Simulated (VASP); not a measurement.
# Sc4Al in VASP: notebook, part 3 of 3

VASP 6.6.1. Earlier steps stand in the parts before.

## Step 4: Single point, PBE

The input, INCAR:

```
PREC = Accurate
ENCUT = 520
EDIFF = 1E-6
ISMEAR = -1
SIGMA = 0.15
LREAL = False
LASPH = True
NELM = 100
ALGO = Fast
ISIF = 2
LWAVE = False
LCHARG = False
GGA = PE
NBANDS = 32
```

The input, KPOINTS:

```
regular mesh
0
Gamma
  10 10 10
```

The input, POSCAR:

```
Sc4Al
1.0
   -3.5479674430      3.5479674430      2.2354068811
    3.5479674430     -3.5479674430      2.2354068811
    3.5479674430      3.5479674430     -2.2354068811
Sc Al
4 1
Direct
    0.7998543592      0.3917417792      0.1915961384
    0.3917417792      0.2001456408      0.5918874199
    0.6082582208      0.7998543592      0.4081125801
    0.2001456408      0.6082582208      0.8084038616
    0.0000000000      0.0000000000      0.0000000000
```

Potentials or basis: VASP PAW PBE potentials, release 64 (Sc_sv, Al).

Command:

```
$ cat potpaw_PBE.64/Sc_sv/POTCAR potpaw_PBE.64/Al/POTCAR > POTCAR
$ mpirun -np 1 vasp_std > vasp.out
```

OUTCAR:

```text
PREC = Accurate
   ENCUT = 520
   EDIFF = 1E-6
   ISMEAR = -1
   LREAL = False
   LASPH = True
   NELM = 100
   ISIF = 2
   GGA = PE

 ion  position               nearest neighbor table
   1  0.800  0.392  0.192-   4 3.09   4 3.09   5 3.12   5 3.18   5 3.18   2 3.20   2 3.20   3 3.20
                             3 3.20   3 3.20   2 3.20   4 3.23
   2  0.392  0.200  0.592-   3 3.09   3 3.09   5 3.12   5 3.18   5 3.18   1 3.20   1 3.20   4 3.20
                             4 3.20   4 3.20   1 3.20   3 3.23
   3  0.608  0.800  0.408-   2 3.09   2 3.09   5 3.12   5 3.18   5 3.18   4 3.20   4 3.20   1 3.20
                             1 3.20   1 3.20   4 3.20   2 3.23
   4  0.200  0.608  0.808-   1 3.09   1 3.09   5 3.12   5 3.18   5 3.18   3 3.20   3 3.20   2 3.20
                             2 3.20   2 3.20   3 3.20   1 3.23
   5  0.000  0.000  0.000-   2 3.12   3 3.12   4 3.12   1 3.12   1 3.18   4 3.18   1 3.18   4 3.18
                             3 3.18   2 3.18   3 3.18   2 3.18

  LATTYP: Found a body centered tetragonal cell.
 ALAT       =     7.0959348860
 C/A-ratio  =     0.6300528167

  Lattice vectors:

 A1 = (  -3.5479674430,   3.5479674430,   2.2354068811)
 A2 = (   3.5479674430,  -3.5479674430,   2.2354068811)
 A3 = (   3.5479674430,   3.5479674430,  -2.2354068811)

Analysis of symmetry for initial positions (statically):
=====================================================================
 Subroutine PRICEL returns:
 Original cell was already a primitive cell.

 Routine SETGRP: Setting up the symmetry group for a
 body centered tetragonal supercell.

 Subroutine GETGRP returns: Found  8 space group operations
 (whereof  8 operations were pure point group operations)
 out of a pool of 16 trial point group operations.

The static configuration has the point symmetry C_4h.

Analysis of symmetry for dynamics (positions and initial velocities):
=====================================================================
 Subroutine PRICEL returns:
 Original cell was already a primitive cell.

 Routine SETGRP: Setting up the symmetry group for a
 body centered tetragonal supercell.

 Subroutine GETGRP returns: Found  8 space group operations
 (whereof  8 operations were pure point group operations)
 out of a pool of 16 trial point group operations.

The dynamic configuration has the point symmetry C_4h.

 Subroutine INISYM returns: Found  8 space group operations
 (whereof  8 operations are pure point group operations),
 and found     1 'primitive' translations

----------------------------------------------------------------------------------------

                                     Primitive cell

  volume of cell :     112.5579

  direct lattice vectors                    reciprocal lattice vectors
    -3.547967443  3.547967443  2.235406881     0.000000000  0.140925758  0.223672927
     3.547967443 -3.547967443  2.235406881     0.140925758  0.000000000  0.223672927
     3.547967443  3.547967443 -2.235406881     0.140925758  0.140925758  0.000000000

  length of vectors
     5.493012823  5.493012823  5.493012823     0.264366502  0.264366502  0.199299118

  position of ions in fractional coordinates (direct lattice)
     0.799854359  0.391741779  0.191596138
     0.391741779  0.200145641  0.591887420
     0.608258221  0.799854359  0.408112580
     0.200145641  0.608258221  0.808403862
[... 40 lines left out ...]
  0.200000  0.000000 -0.000000      8.000000
  0.300000 -0.000000  0.000000      8.000000
  0.400000  0.000000  0.000000      8.000000
  0.500000  0.000000 -0.000000      4.000000
[... 16 lines left out ...]
  0.200000  0.200000 -0.000000      8.000000
  0.300000  0.200000 -0.000000      8.000000
 [... further k-points ...]
   k-points           NKPTS =    144   k-points in BZ     NKDIM =    144   number of bands    NBANDS=     32
   number of dos      NEDOS =    301   number of ions     NIONS =      5
   total plane-waves  NPLWV =  74088
   dimension x,y,z NGX =    42 NGY =   42 NGZ =   42
   dimension x,y,z NGXF=    84 NGYF=   84 NGZF=   84
   ions per type =               4   1
   NGX,Y,Z   is equivalent  to a cutoff of  12.71, 12.71, 12.71 a.u.
   NGXF,Y,Z  is equivalent  to a cutoff of  25.42, 25.42, 25.42 a.u.
 SYSTEM =  unknown system
   PREC   = accura    normal or accurate (medium, high low for compatibility)
   ISTART =      0    job   : 0-new  1-cont  2-samecut
   ICHARG =      2    charge: 1-file 2-atom 10-const
   ISPIN  =      1    spin polarized calculation?
   LNONCOLLINEAR =      F non collinear calculations
   LSORBIT =      F    spin-orbit coupling
   LASPH  =      T    aspherical Exc in radial PAW
   ENCUT  =  520.0 eV  38.22 Ry    6.18 a.u.  10.21 10.21 10.21*2*pi/ulx,y,z
   NELM   =    100;   NELMIN=  2; NELMDL= -5     # of ELM steps
   EDIFF  = 0.1E-05   stopping-criterion for ELM
   LREAL  =      F    real-space projection
   EDIFFG = 0.1E-04   stopping-criterion for IOM
   NSW    =      0    number of steps for IOM
   IBRION =     -1    ionic relax: 0-MD 1-quasi-New 2-CG
   NFREE  =      0    steps in history (QN), initial steepest desc. (CG)
   ISIF   =      2    stress and relaxation
   ISYM   =      2    0-nonsym 1-usesym 2-fastsym
   POTIM  = 0.5000    time-step for ionic-motion
   TEBEG  =    0.0;   TEEND  =   0.0 temperature during run
   PSTRESS=    0.0 pullay stress
   NELECT =      47.0000    total number of electrons
   NUPDOWN=      -1.0000    fix difference up-down
   EMIN   =  10.00;   EMAX   =-10.00  energy-range for DOS
   EFERMI =   0.00;   METHOD = LEGACY
   ISMEAR =    -1;   SIGMA  =   0.15  broadening in eV -4-tet -1-fermi 0-gaus
   EFERMI_NEDOS =   21; number of points for ismear=-14 and -15
   IALGO  =     68    algorithm
   IMIX   =      4    mixing-type and parameters
     AMIX     =   0.40;   BMIX     =  1.00
     AMIX_MAG =   1.60;   BMIX_MAG =  1.00
  volume/ion in A,a.u.               =      22.51       151.92
  Fermi-wavevector in a.u.,A,eV,Ry     =   1.223626  2.312319 20.371481  1.497262
  Thomas-Fermi vector in A             =   2.358730
   LORBIT       =      0    0 simple, 1 ext, 2 COOP (PROOUT), +10 PAW based schemes
   GGA     = PE    functional components
   LHFCALC =     F    Hartree Fock is set to
   AEXX    =    0.0000 exact exchange contribution
   IVDW    =     0    specifies the selected vdW correction
   LEPSILON=     F    determine dielectric tensor
   LRPA    =     F    only Hartree local field effects (RPA)
 non-spin polarized calculation
 RMM-DIIS sequential band-by-band and
  energy-cutoff  :      520.00
  volume of cell :      112.56
 maximum number of plane-waves:      3064
 NGX is ok and might be reduce to    42

 number of electron      47.0000005 magnetization

 Free energy of the ion-electron system (eV)
  ---------------------------------------------------
  ext. energy  EPLUGINS =         0.00000000
  ---------------------------------------------------
  free energy    TOTEN  =       -29.69594666 eV

  energy without entropy =      -29.15905730  energy(sigma->0) =      -29.42750198

 E-fermi :   4.3606     XC(G=0): -10.0153

 val. band max:        4.3604665691   @ k =  -0.3000   0.5000   0.2000
 cond. band min:       4.3608148495   @ k =  -0.1000  -0.3000  -0.0000
 fundamental gap:      0.0003482804
 Fermi energy:         4.3606054068

 k-point     1 :       0.0000    0.0000    0.0000
  band No.  band energies     occupation
      1     -44.9814      2.00000
      2     -44.9041      2.00000
      3     -44.8926      2.00000
      4     -44.8926      2.00000
      5     -23.7576      2.00000
      6     -23.6971      2.00000
[... 829 lines left out ...]
     31       6.3989      0.00000
     32       6.5085      0.00000

 [... further k-points ...]

------------------------ aborting loop because EDIFF is reached ----------------------------------------

  FORCE on cell =-STRESS in cart. coord.  units (eV):
  Direction    XX          YY          ZZ          XY          YZ          ZX
  --------------------------------------------------------------------------------------
  -------------------------------------------------------------------------------------
  Total        0.0261207      0.0261207      0.0280183      0.0000002      0.0000000     -0.0000000
  in kB        0.3718092      0.3718092      0.3988198      0.0000027      0.0000000     -0.0000000
  external PRESSURE =       0.3808127 kB  Pullay stress =       0.0000000 kB

 VOLUME and BASIS-vectors are now :
 -----------------------------------------------------------------------------
  energy-cutoff  :      520.00
  volume of cell :      112.56
      direct lattice vectors                 reciprocal lattice vectors
    -3.547967443  3.547967443  2.235406881     0.000000000  0.140925758  0.223672927
     3.547967443 -3.547967443  2.235406881     0.140925758  0.000000000  0.223672927
     3.547967443  3.547967443 -2.235406881     0.140925758  0.140925758  0.000000000

 POSITION                                       TOTAL-FORCE (eV/Angst)
 -----------------------------------------------------------------------------------
     -0.76819      2.12775      2.23541        -0.000379     -0.001501      0.000000
      1.42022      2.77977      0.00000         0.001501     -0.000379     -0.000000
      2.12775      0.76819      2.23541        -0.001501      0.000379      0.000000
      4.31616      1.42022      0.00000         0.000379      0.001501     -0.000000
      0.00000      0.00000      0.00000        -0.000000     -0.000000     -0.000000
 -----------------------------------------------------------------------------------
    total drift:                                0.000000      0.000000      0.000000

  FREE ENERGIE OF THE ION-ELECTRON SYSTEM (eV)
  ---------------------------------------------------
  free  energy   TOTEN  =       -29.6959466609 eV

  energy  without entropy=      -29.1590573036  energy(sigma->0) =      -29.42750198
```

stdout:

```text
POSCAR found type information on POSCAR ScAl
 POSCAR found :  2 types and       5 ions
 scaLAPACK will be used
 LDA part: xc-table for (Slater+PW92), standard interpolation
 POSCAR, INCAR and KPOINTS ok, starting setup
 FFT: planning ... GRIDC
 FFT: planning ... GRID_SOFT
 FFT: planning ... GRID
 WAVECAR not read
 entering main loop
```

Wall time 7.5 min (1 thread of Intel Xeon 6975P-C (Granite Rapids), shared host); peak memory 0.55 GiB.

Results:

* Free energy: -29.6959 eV
* Pressure: 0.0 GPa
* Band gap on the k mesh: zero (an odd number of electrons rules out a gap without spin polarisation)

Levels at points of the mesh, in eV from the Fermi level:
| k point | band 21 | band 22 | band 23 | band 24 | band 25 | band 26 | band 27 | band 28 |
| --- | --- | --- | --- | --- | --- | --- | --- | --- |
| (0.00, 0.00, 0.00) | -0.97 | -0.41 | -0.06 | -0.06 | 0.05 | 0.57 | 0.57 | 1.03 |
| (0.50, 0.00, 0.00) | -1.05 | -0.60 | -0.19 | 0.08 | 0.32 | 0.42 | 0.93 | 1.22 |
| (0.50, 0.50, 0.00) | -0.49 | -0.45 | -0.37 | -0.20 | 0.45 | 0.58 | 0.93 | 1.03 |
| (0.50, 0.50, 0.50) | -1.30 | -0.32 | -0.30 | 0.04 | 0.83 | 0.83 | 1.07 | 1.07 |

## Step 5: Single point, PBE

This run uses another cell than the first one, of 22.41 Å³/atom.

The input, INCAR:

```
SYSTEM = Sc4Al
PREC = Accurate
ENCUT = 520
EDIFF = 1E-7
ISMEAR = 0
SIGMA = 0.2
LREAL = .FALSE.
LASPH = .TRUE.
NELM = 100
ALGO = Fast
ISIF = 2
LWAVE = .FALSE.
LCHARG = .FALSE.
GGA = PE
NBANDS = 58
```

The input, KPOINTS:

```
Automatic mesh
0
G
  4 4 4
  0 0 0
```

The input, POSCAR:

```
Sc4Al
1.0
   -3.5109882149     -3.5394698063      2.2340630301
   -3.5423934144      3.5708598971      2.2356359253
   -7.0518791681      0.0304969404     -4.4664493361
Sc Al
8 2
Direct
    0.0035822782      0.6050205535      0.8039019338
    0.5026202663      0.1055932123      0.3046341556
    0.5072193095      0.2925873777      0.8996446714
    0.0073526460      0.7920094794      0.3995879936
    0.9923919102      0.2076512027      0.6005346856
    0.4927307849      0.7082939250      0.1000146699
    0.4974175433      0.8943360176      0.6960582235
    0.9969500643      0.3946488601      0.1957110345
   -0.0000583415      0.0001707202     -0.0001529428
    0.4997935388      0.4996886515      0.5000655749
```

Command:

```
$ cat potpaw_PBE.64/Sc_sv/POTCAR potpaw_PBE.64/Al/POTCAR > POTCAR
$ mpirun -np 1 vasp_std > vasp.out
```

Wall time 10 min (1 thread of Intel Xeon 6975P-C (Granite Rapids), shared host); peak memory 0.54 GiB.

Results (log left out):

```
Free energy            : -58.9741 eV
Pressure               : 0.0 GPa
Largest force          : 0.029 eV/Å
Band gap on the k mesh : zero (bands 47 and 48 overlap by 0.23 eV)
```

Forces in eV/Å, atoms in the order of the input:
```
Sc  -0.017  0.002  0.000
Sc  -0.002 -0.011  0.010
Sc   0.005 -0.022  0.001
Sc   0.006 -0.008  0.007
Sc  -0.004  0.007 -0.002
Sc  -0.012  0.007 -0.014
Sc   0.024  0.017  0.001
Sc   0.010  0.007 -0.005
Al  -0.003 -0.002 -0.003
Al  -0.006  0.003  0.006
```

Stress tensor (GPa, compression positive):
```
 0.03  0.05  0.02
 0.05  0.02 -0.01
 0.02 -0.01  0.06
```

Levels at points of the mesh, in eV from the Fermi level:
| k point | band 43 | band 44 | band 45 | band 46 | band 47 | band 48 | band 49 | band 50 | band 51 | band 52 |
| --- | --- | --- | --- | --- | --- | --- | --- | --- | --- | --- |
| (0.00, 0.00, 0.00) | -0.60 | -0.41 | -0.17 | -0.08 | -0.02 | 0.05 | 0.10 | 0.32 | 0.43 | 0.57 |
| (0.50, 0.00, 0.00) | -0.85 | -0.85 | -0.14 | -0.14 | 0.05 | 0.05 | 0.19 | 0.19 | 0.66 | 0.67 |
| (0.00, 0.50, 0.00) | -0.64 | -0.64 | -0.15 | -0.15 | -0.08 | -0.07 | 0.11 | 0.12 | 0.60 | 0.60 |
| (0.50, 0.50, 0.00) | -0.60 | -0.32 | -0.29 | -0.17 | 0.04 | 0.10 | 0.32 | 0.43 | 0.81 | 0.86 |
| (0.00, 0.00, 0.50) | -0.54 | -0.53 | -0.39 | -0.39 | -0.15 | -0.14 | 0.18 | 0.18 | 0.55 | 0.55 |
| (0.50, 0.00, 0.50) | -0.47 | -0.45 | -0.36 | -0.19 | -0.19 | 0.09 | 0.34 | 0.42 | 0.46 | 0.60 |
| (0.00, 0.50, 0.50) | -0.51 | -0.45 | -0.38 | -0.19 | -0.19 | 0.09 | 0.34 | 0.42 | 0.46 | 0.58 |
| (0.50, 0.50, 0.50) | -0.47 | -0.46 | -0.12 | -0.12 | 0.06 | 0.06 | 0.15 | 0.15 | 0.64 | 0.64 |

## Step 6: Summary

```tsv
cell	k mesh	smearing	further INCAR settings	gap on the mesh (eV)	pressure (GPa)	largest force (eV/Å)
a = 5.476, b = 5.476, c = 8.365 Å, angles 70.9, 70.9, 80.4°, 10 atoms, atomic positions A	4 × 4 × 4	gaussian 0.2 eV	ALGO = Fast; EDIFF = 1e-07; NBANDS = 58	none	0.2	0.02
a = 5.463, b = 5.504, c = 8.347 Å, angles 70.8, 71.2, 80.8°, 10 atoms, atomic positions B	4 × 4 × 4	gaussian 0.2 eV	ALGO = Fast; EDIFF = 1e-07; NBANDS = 58	none	0.0	0.03
a = 5.493 Å, angles 99.5, 99.5, 132.0°, 5 atoms, atomic positions C	10 × 10 × 10	fermi-dirac 0.15 eV	ALGO = Fast; EDIFF = 1e-06; NBANDS = 32	none	0.0	-
```

Alike in all rows: task single point; level PBE; potentials or basis VASP PAW PBE potentials, release 64 (Sc_sv, Al); no spin polarisation; cutoff (eV) 520.

Total energies depend on the potentials used, so only differences within one code and one set of settings carry meaning.
